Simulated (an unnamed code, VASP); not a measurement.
One calculation of Al, two programs

```
Al
1.0
     2.81246    0.00000    0.00000
    -1.40623    2.43566    0.00000
     0.00000    0.00000    4.86685
Al
2
Direct
  0.33333 0.66667 0.25000
  0.66667 0.33333 0.75000
```

Alike in both runs: functional PBEsol-based screened hybrid with a share of 0.25 of exact exchange and HFSCREEN = 0.207; k mesh 6 × 6 × 3; occupations fermi-dirac, width 0.05 eV; no spin polarisation.

|  | VASP | unnamed code |
| --- | --- | --- |
| version | VASP 6.6.1 | unnamed code |
| potentials or method | VASP PAW PBE potentials, release 64 (Al) | unnamed-code PAW |
| plane-wave cutoff (eV) | 520 | 420 |
| valence electrons in the cell | 6 | 6 |
| task | single point | band structure |

```tsv
	VASP	unnamed code	unnamed code less VASP
gap on the k mesh at the Fermi level (eV)	none	none	-
pressure (GPa)	0.3	0.2	-0.10
traceless stress, the component that is largest in VASP (GPa)	-6.30	-6.34	-0.040
```

VASP's potentials were made for PBE, not for PBEsol-based screened hybrid. A gap of «none» marks a metal or a gap that the smearing closes.

The k mesh is coarse, so the values compare programs but aren't converged.

How long it took:

|  | VASP | unnamed code |
| --- | --- | --- |
| wall time | not given | 28 s |
| run on | 1 core | 2 threads |
| processor | AMD EPYC 9R45 (Zen 5) | AMD EPYC 7R13 (Zen 3) |
| GPUs | none | 1 NVIDIA H100 GPU |
| launch command | `mpirun -np 1 vasp_std > vasp.out` | not recorded |

Each run was timed once on a shared host, so it is rough. A time includes anything else that the run computed. The unnamed code was a development build.
